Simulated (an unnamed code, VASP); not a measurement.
## CdSe in VASP and in the unnamed code

```
Cd Se
1.0
     0.00000    3.06778    3.06778
     3.06778    0.00000    3.06778
     3.06778    3.06778    0.00000
Cd Se
1 1
Direct
  0.00000 0.00000 0.00000
  0.25000 0.25000 0.25000
```

Alike in both runs: task single point; functional PBE-based screened hybrid with a share of 0.1 of exact exchange and HFSCREEN = 0.5; k mesh 4 × 4 × 4; no spin polarisation.

|  | VASP | unnamed code |
| --- | --- | --- |
| version | VASP 6.6.1 | unnamed code |
| potentials or method | VASP PAW PBE potentials, release 64 (Cd, Se) | plane waves |
| plane-wave cutoff (eV) | 520 | 420 |
| occupations | gaussian, width 0.01 eV | fixed |
| valence electrons in the cell | 18 | 36 |

The unnamed code gave:

| Quantity | Value |
| --- | --- |
| gap on the k mesh at the Fermi level (eV) | 0.74 |
| pressure (GPa) | 1.3 |

**Question.** Estimate VASP's values.

**Answer.** gap on the k mesh at the Fermi level (eV): 0.74; pressure (GPa): 1.5.

VASP's potentials were made for PBE, not for PBE-based screened hybrid. VASP's potentials hold 18 valence electrons a cell and the unnamed code's 36, so a difference there can come from the potentials and not from the codes. The unnamed code's warnings: stress exchange threshold loose, stress scf threshold loose.

The k mesh is coarse, so the values compare programs but aren't converged.

Run times:

|  | VASP | unnamed code |
| --- | --- | --- |
| wall time | not given | 60 s |
| run on | 1 core | 4 threads |
| processor | Intel Xeon Platinum 8488C (Sapphire Rapids) | not recorded |
| launch command | `mpirun -np 1 vasp_std > vasp.out` | `dft run input.yaml --threads 4 --pin off --max-ram 3686MiB --backend cpu --events-out ev --progress --plain --runs-dir out` |

Each run was timed once on a shared host, so it is rough. A time includes anything else that the run computed. The unnamed code was a development build. These times show the scale of the cost.
